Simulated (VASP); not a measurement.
Set up this calculation in VASP 6.6.1, as the native input.

```yaml
Task: single point
Functional: PBE
Potentials_or_basis: VASP PAW PBE potentials, release 64 (Ag, O)
Cutoff: 520 eV
k_mesh: 18 × 18 × 18
Occupations: gaussian, width 0.1 eV
Spin: no spin polarisation
Dipole_correction: no
Further_INCAR_settings: ALGO = Normal; EDIFF = 1e-07; NBANDS = 28
```

The structure of Ag3O lies in POSCAR:

```
Ag3O
1.0
   -2.0229320711      2.0229320711      3.8250498701
    2.0229320711     -2.0229320711      3.8250498701
    2.0229320711      2.0229320711     -3.8250498701
Ag O
3 1
Direct
    0.5000000000      0.5000000000      0.0000000000
    0.2500000000      0.7500000000      0.5000000000
    0.7500000000      0.2500000000      0.5000000000
    0.0000000000      0.0000000000      0.0000000000
```

The input as run:

INCAR

```
SYSTEM = Ag3O
PREC = Accurate
ENCUT = 520
EDIFF = 1E-7
ISMEAR = 0
SIGMA = 0.1
LREAL = .False.
LASPH = .True.
NELM = 80
ALGO = Normal
ISIF = 2
LWAVE = .False.
LCHARG = .False.
GGA = PE
NBANDS = 28
```

KPOINTS

```
Automatic mesh
0
Gamma
  18 18 18
  0 0 0
```

Potentials or basis: VASP PAW PBE potentials, release 64 (Ag, O).

Launch:

```bash
$ cat potpaw_PBE.64/Ag/POTCAR potpaw_PBE.64/O/POTCAR > POTCAR
$ mpirun -np 1 vasp_std > vasp.out
```

Results of the run:

- Pressure: -0.2 GPa
- Band gap on the k mesh: zero (an odd number of electrons rules out a gap without spin polarisation)

Caveat: an odd number of electrons without spin polarisation forces a metal; a magnetic or distorted state may lie lower.

Wall time 5.2 min on 1 thread of Intel(R) Xeon(R) 6975P-C (Granite Rapids) (shared host), peak memory 0.73 GiB.
